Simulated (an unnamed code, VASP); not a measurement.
## GaN in VASP and in the unnamed code

The input INCAR:

```
SYSTEM = GaN
PREC = Accurate ; ENCUT = 600
EDIFF = 1E-6 ; ISMEAR = 0
SIGMA = 0.1 ; LREAL = .FALSE.
LASPH = .TRUE. ; NELM = 80
ALGO = Normal ; ISIF = 3
LWAVE = .FALSE. ; LCHARG = .FALSE.
GGA = PE ; IBRION = 2
NSW = 90 ; EDIFFG = -0.04
```

KPOINTS

```
Automatic mesh
0
G
  6 6 6
  0 0 0
```

The input POSCAR:

```
GaN
1.0
    3.3623210400      0.0000000000      0.0000000000
   -1.6811605200      2.9118554400      0.0000000000
    0.0000000000      0.0000000000      2.9622533800
Ga N
1 1
Direct
    0.0000000000      0.0000000000      0.9726910200
    0.0000000000      0.0000000000      0.4169654700
```

Input for the unnamed code:

```yaml
crystal:
  lattice:
    - [3.36232104, 0.0, 0.0]
    - [-1.68116052, 2.91185544, 0.0]
    - [0.0, 0.0, 2.96225338]
  atoms:
    - { symbol: Ga, position: [0.0, 0.0, 0.97269102] }
    - { symbol: "N", position: [0.0, 0.0, 0.41696547] }
basis:
  ecutwfc: 420
kpoints:
  mp_grid: { grid: [6, 6, 6] }
hamiltonian:
  xc: pbe
scf:
  occupations: { method: gaussian, width: 0.1 }
  lower_state_search: "off"
output:
  forces: true
  stress: true
  eigenvalues: true
relax:
  adjacent_minimum: "off"
  f_tol: 0.04
  max_steps: 70
  cell: { stress_tol: 0.4 }
```

Alike in both runs: task relaxation of cell and atoms; functional PBE; k mesh 6 × 6 × 6; occupations gaussian, width 0.1 eV; no spin polarisation.

```csv
,VASP,unnamed code
version,VASP 6.6.1,unnamed code
potentials or method,"VASP PAW PBE potentials, release 64 (Ga_d, N), cutoff 600 eV","scalar-relativistic, plane waves, PAW"
valence electrons in the cell,18,18
```

|  | VASP | unnamed code | unnamed code less VASP |
| --- | --- | --- | --- |
| gap on the k mesh at the Fermi level, each at its own relaxed structure (eV) | 0.14 | 0.84 | +0.696 |
| relaxed volume (Å³/atom) | 24.27 | 32.68 | +8.402 |
| relaxed cell length with the largest relative difference (Å) | 4.073 | 4.719 | +0.6459 |

One of these differences is far larger than is usual between the two programs; its cause wasn't traced.

Noted on VASP's run: the volume moved by over 15 %.

Time and hardware:

- unnamed code: 41 s of wall time on 1 thread of an Intel Xeon Platinum 8259CL (Skylake/Cascade Lake), started by `dft run input.yaml --threads 1 --pin off --max-ram 2560MiB --backend cpu --events-out ev --progress --plain --runs-dir out`.

Each time is that of a single run on a shared host, so it is rough. The unnamed code's time covers its whole relaxation, of 19 steps. The unnamed code was a development build. These times show the scale of the cost.
